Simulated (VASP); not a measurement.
Sr4O:

```
CELL_PARAMETERS angstrom
5.93632 0.00000 0.00000
0.00000 5.93632 0.00000
0.00000 0.00000 5.93632
ATOMIC_POSITIONS crystal
Sr 0.25000 0.25000 0.25000
Sr 0.75000 0.75000 0.25000
Sr 0.75000 0.25000 0.75000
Sr 0.25000 0.75000 0.75000
O 0.00000 0.00000 0.00000
```

This cell differs from its parent crystal: atoms taken out.

```yaml
Program: VASP 6.6.1
Task: relaxation of cell and atoms
Functional: PBE
Potentials_or_basis: VASP PAW PBE potentials, release 64 (Sr_sv, O)
Cutoff: 600 eV
k_mesh: 4 × 4 × 4
Occupations: gaussian, width 0.1 eV
Spin: no spin polarisation
```

At the start: pressure -0.7 GPa; volume 41.84 Å³/atom.

Problem. How do energy, volume and symmetry change on relaxing?

Solution. Over 8 steps the energy falls by 133.3 meV/atom and the volume is 45.97 Å³/atom (+9.9 %); space group P-43m (No. 215, to 0.1 Å) before and after.

Step by step:
```
step  energy change (eV)  largest force (eV/Å)  pressure (GPa)  volume (Å³)
   1              0.0000                1.3300           -0.65       209.19
   2             -0.2994                0.9366            0.28       204.06
   3             -0.4463                0.1163            2.31       196.98
   4             -0.6140                0.1074            1.25       212.38
   5             -0.6421                0.3278            0.46       231.12
   6             -0.6489                0.2756            0.64       226.08
   7             -0.6619                0.1107           -0.37       231.87
   8             -0.6664                0.0123           -0.04       229.87
```

Final structure:
```yaml
crystal:
  lattice:
    - [6.12578, 0.00000, 0.00000]
    - [0.00000, 6.12578, 0.00000]
    - [0.00000, 0.00000, 6.12578]
  atoms:
    - { symbol: Sr, position: [0.22469, 0.22469, 0.22469] }
    - { symbol: Sr, position: [0.77531, 0.77531, 0.22469] }
    - { symbol: Sr, position: [0.77531, 0.22469, 0.77531] }
    - { symbol: Sr, position: [0.22469, 0.77531, 0.77531] }
    - { symbol: O, position: [0.00000, 0.00000, 0.00000] }
```

Caveat: the cell differs from its parent crystal (atoms taken out).

Timing: the PBE cell relaxation behind this (5 atoms in its input) needed 5.8 min (wall time) on one MPI rank of Intel Xeon Platinum 8559C (Emerald Rapids). Command: `mpirun -np 1 vasp_std > vasp.out`. The host was shared, so the time is rough.
